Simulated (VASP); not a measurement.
Here is a VASP 6.6.1 calculation.

The input INCAR:

```
ALGO = Normal
EDIFF = 1E-6
ENCUT = 500
GGA = PE
GGA_COMPAT = False
ISIF = 2
ISMEAR = -1
LASPH = True
LCHARG = False
LREAL = False
LWAVE = False
NBANDS = 12
NELM = 120
PREC = Accurate
SIGMA = 0.06122561905347299
```

File KPOINTS:

```
k-points
0
Gamma
  26 26 26
```

POSCAR

```
Cr
1.0
    0.0000000000      1.8237392731      1.8237392731
    1.8237392731      0.0000000000      1.8237392731
    1.8237392731      1.8237392731      0.0000000000
Cr
1
Direct
    0.0000000000      0.0000000000      0.0000000000
```

Potentials or basis: VASP PAW PBE potentials, release 64 (Cr_pv).

Command:

```bash
$ cat potpaw_PBE.64/Cr_pv/POTCAR > POTCAR
$ mpirun -np 1 vasp_std > vasp.out
```

(1) Estimate the pressure.

(2) What does it give for the band gap on the k mesh?

Results:

(1) -5.2 GPa.

(2) zero (bands 6 and 7 overlap by 2.84 eV).

Caveat: the cell stands under tension; the run has no spin polarisation.

Time and hardware: the PBE single point behind this took 25 s (wall time) on one MPI rank of Intel Xeon 6975P-C (Granite Rapids). The host was shared, so the time is rough.
